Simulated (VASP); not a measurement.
Al15ZnO24 (a cell with a defect), 40 atoms in the cell. The cell holds a defect, 40 atoms: a = 5.181 Å, b = 10.361 Å, c = 10.361 Å, α = 55.29°, β = 55.29°, γ = 55.29°. 

| Quantity | Value |
| --- | --- |
| Program | VASP 6.6.1 |
| Task | single point |
| Functional | PBE |
| Potentials or basis | VASP PAW PBE potentials, release 64 (Al, Zn, O) |
| Cutoff | 520 eV |
| k mesh | 1 × 1 × 1, shifted |
| Occupations | gaussian, width 0.01 eV |
| Spin | no spin polarisation |
| Dipole correction | no |
| Charge | 1 |
| Further INCAR settings | LREAL = Auto; ALGO = Normal; EDIFF = 1e-06; NBANDS = 126; NELECT = 200.0 |

Potentials or basis: VASP PAW PBE potentials, release 64 (Al, Zn, O).

Command:

```sh
$ cat potpaw_PBE.64/Al/POTCAR potpaw_PBE.64/Zn/POTCAR potpaw_PBE.64/O/POTCAR > POTCAR
$ mpirun -np 1 vasp_std > vasp.out
```

Hardware: 1 thread of Intel(R) Xeon(R) Processor (Emerald Rapids) (shared host).

**Question.** How long does it take, and how much memory?

**Answer.** Run time: 5.5 min on 1 thread of Intel(R) Xeon(R) Processor (Emerald Rapids) (shared host), peak memory 0.55 GiB. Counts: scf iterations 23, k points 1.
